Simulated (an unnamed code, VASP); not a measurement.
## Zr: VASP beside the unnamed code

```
Zr
1.0
     0.00000    2.26334    2.26334
     2.26334    0.00000    2.26334
     2.26334    2.26334    0.00000
Zr
1
Direct
  0.00000 0.00000 0.00000
```

Alike in both runs: functional PBE; k mesh 14 × 14 × 14; occupations gaussian, width 0.1 eV; no spin polarisation.

The unnamed code relaxed the structure, and its values are those at the end. VASP's run is a single point on that final structure, the one shown.

|  | VASP | unnamed code |
| --- | --- | --- |
| version | VASP 6.6.1 | unnamed code |
| potentials or method | VASP PAW PBE potentials, release 64 (Zr_sv), cutoff 500 eV | scalar-relativistic, plane waves, PAW |
| valence electrons in the cell | 12 | 12 |

The unnamed code gave:

| Property | Result |
| --- | --- |
| gap on the k mesh at the Fermi level (eV) | none |
| pressure (GPa) | 0.0 |

Q: Estimate VASP's values.

A: gap on the k mesh at the Fermi level (eV): none; pressure (GPa): 0.1.

A gap of «none» marks a metal or a gap that the smearing closes. With one functional, cell and mesh, what is left measures potentials, basis and numerics.

How long it took:

- unnamed code: 0.79 s of wall time on 2 threads of an AMD EPYC 9B45 (Zen 5), started by `dft run input.yaml --threads 2 --pin off --max-ram 5120MiB --backend cpu --events-out ev --progress --plain --runs-dir out`.

Each time is that of a single run on a shared host, so it is rough. The unnamed code's time covers its whole relaxation, of 2 steps. The unnamed code was a development build.
